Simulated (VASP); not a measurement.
Input of a VASP 6.6.1 run:

Contents of INCAR:

```
SYSTEM = Ta2Si
PREC = Accurate
ENCUT = 520
EDIFF = 1E-6
ISMEAR = 1
SIGMA = 0.2
LREAL = .False.
LASPH = .True.
NELM = 80
ALGO = Fast
ISIF = 2
LWAVE = .False.
LCHARG = .False.
GGA = PS
NBANDS = 35
```

Contents of KPOINTS:

```
regular mesh
0
Gamma
  10 10 10
  0 0 0
```

POSCAR

```
Ta2Si
1.0
   -3.0877629443      3.0877629443      2.5236412193
    3.0877629443     -3.0877629443      2.5236412193
    3.0877629443      3.0877629443     -2.5236412193
Ta Si
4 2
Direct
    0.6635932100      0.8364067900      0.5000000000
    0.8364067900      0.3364067900      0.1728135800
    0.3364067900      0.1635932100      0.5000000000
    0.1635932100      0.6635932100      0.8271864200
    0.2500000000      0.2500000000      0.0000000000
    0.7500000000      0.7500000000      0.0000000000
```

Potentials or basis: VASP PAW PBE potentials, release 64 (Ta_pv, Si).

Command:

```console
$ cat potpaw_PBE.64/Ta_pv/POTCAR potpaw_PBE.64/Si/POTCAR > POTCAR
$ mpirun -np 1 vasp_std > vasp.out
```

Q: Predict the band gap on the k mesh.

A: Zero (bands 26 and 27 overlap by 0.78 eV).

Q: Estimate the largest force.

A: 0.060 eV/Å.

Q: Estimate the pressure.

A: -2.9 GPa.

Forces in eV/Å, atoms in the order of the input:
```
Ta   0.042 -0.042  0.000
Ta   0.042  0.042  0.000
Ta  -0.042  0.042  0.000
Ta  -0.042 -0.042  0.000
Si   0.000  0.000  0.000
Si   0.000  0.000  0.000
```

Caveat: the PAW data sets were made with another functional, which shifts forces and pressure a little; spin-orbit coupling is left out, which moves the levels of the heavy elements.

The PBEsol single point behind this (6 atoms in its input) took 10 min (wall time) on one MPI rank of Intel Xeon 6975P-C (Granite Rapids). The host was shared with other jobs, which can slow a run.
